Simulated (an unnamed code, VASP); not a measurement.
**Two plane-wave programs on V**

The input INCAR:

```
PREC = Accurate ; ENCUT = 520
EDIFF = 1E-7 ; ISMEAR = 1
SIGMA = 0.6 ; LREAL = False
LASPH = True ; NELM = 60
ALGO = Normal ; ISIF = 2
LWAVE = False ; LCHARG = True
GGA = CA ; LELF = True
LVHAR = True ; NBANDS = 12
```

KPOINTS

```
regular mesh
0
Gamma
  15 15 15
```

The input POSCAR:

```
V
1.0
   -1.4636513664      1.4636513664      1.4636513664
    1.4636513664     -1.4636513664      1.4636513664
    1.4636513664      1.4636513664     -1.4636513664
V
1
Direct
    0.0000000000      0.0000000000      0.0000000000
```

Input for the unnamed code:

```yaml
crystal:
  lattice:
    - [-1.4636513664, 1.4636513664, 1.4636513664]
    - [1.4636513664, -1.4636513664, 1.4636513664]
    - [1.4636513664, 1.4636513664, -1.4636513664]
  atoms:
    - { symbol: V, position: [0.0, 0.0, 0.0] }
hamiltonian:
  xc: lda
  pseudopotentials:
    kind: paw
    paw:
      V: "pseudopotentials/V.paw"
basis:
  ecutwfc: 420
  fft_grid_basis: typed
kpoints:
  mp_grid: { grid: [15, 15, 15], shift: [0, 0, 0] }
magnetization:
  spin_polarized: false
scf:
  occupations: { method: methfessel_paxton, width: 0.6 }
  lower_state_search: "off"
output:
  stress: true
```

Alike in both runs: task single point; functional LDA; k mesh 15 × 15 × 15; occupations methfessel-paxton of order 1, width 0.6 eV; no spin polarisation.

|  | VASP | unnamed code |
| --- | --- | --- |
| version | VASP 6.6.1 | unnamed code |
| potentials or method | VASP PAW LDA potentials, release 64 (V_sv), cutoff 520 eV | plane waves (420 eV) with PAW, scalar-relativistic |
| valence electrons in the cell | 13 | 13 |

|  | VASP | unnamed code | unnamed code less VASP |
| --- | --- | --- | --- |
| pressure (GPa) | 0.3 | -0.2 | -0.50 |

LDA's correlation is that of Perdew and Zunger in VASP and of Perdew and Wang (1992) in the unnamed code.

Run times:

|  | unnamed code | VASP |
| --- | --- | --- |
| wall time | 0.53 s | not given |
| run on | 2 threads | 1 core |
| processor | Arm Neoverse V2 | Intel Xeon 8259CL |
| launch command | `dft run input.yaml --threads 2 --pin off --max-ram 5120MiB --backend cpu --events-out ev --progress --plain --runs-dir out` | `mpirun -np 1 vasp_std > vasp.out` |

Each time is that of a single run on a shared host, so it is rough. A time includes anything else that the run computed. The unnamed code was a development build.
